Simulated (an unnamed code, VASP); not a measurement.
# SrO in VASP and in the unnamed code

```
CELL_PARAMETERS angstrom
3.94125 0.00000 0.00000
-1.97062 3.41322 0.00000
0.00000 0.00000 7.25772
ATOMIC_POSITIONS crystal
Sr 0.00000 0.00000 0.80649
Sr 0.00000 0.00000 0.19351
O 0.33333 0.66667 0.00000
O 0.66667 0.33333 0.00000
```

Alike in both runs: functional PBE; k mesh 6 × 6 × 4; occupations gaussian, width 0.1 eV; no spin polarisation.

The unnamed code relaxed the structure, and its values are those at the end. VASP's run is a single point on that final structure, the one shown.

|  | VASP | unnamed code |
| --- | --- | --- |
| version | VASP 6.6.1 | unnamed code |
| potentials or method | VASP PAW PBE potentials, release 64 (Sr_sv, O_h) | scalar-relativistic, plane waves, PAW |
| plane-wave cutoff (eV) | 1340 | 420 |
| valence electrons in the cell | 32 | 32 |

|  | VASP | unnamed code | unnamed code less VASP |
| --- | --- | --- | --- |
| gap on the k mesh at the Fermi level (eV) | none | none | - |
| pressure (GPa) | 0.2 | -0.1 | -0.26 |
| rms of the force components (eV/Å) | 0.025 | 0.011 | -0.0136 |

A gap of «none» marks a metal or a gap that the smearing closes. With one functional, cell and mesh, what is left measures potentials, basis and numerics.

Cost of the runs:

- unnamed code: 6.1 s of wall time on 1 thread of an Arm Neoverse V1, started by `dft run input.yaml --threads 1 --pin off --max-ram 2048MiB --backend cpu --events-out ev --progress --plain --runs-dir out`.

Each run was timed once on a host shared with other jobs, which can slow it. The unnamed code's time covers its whole relaxation, of 2 steps. The unnamed code was a development build.
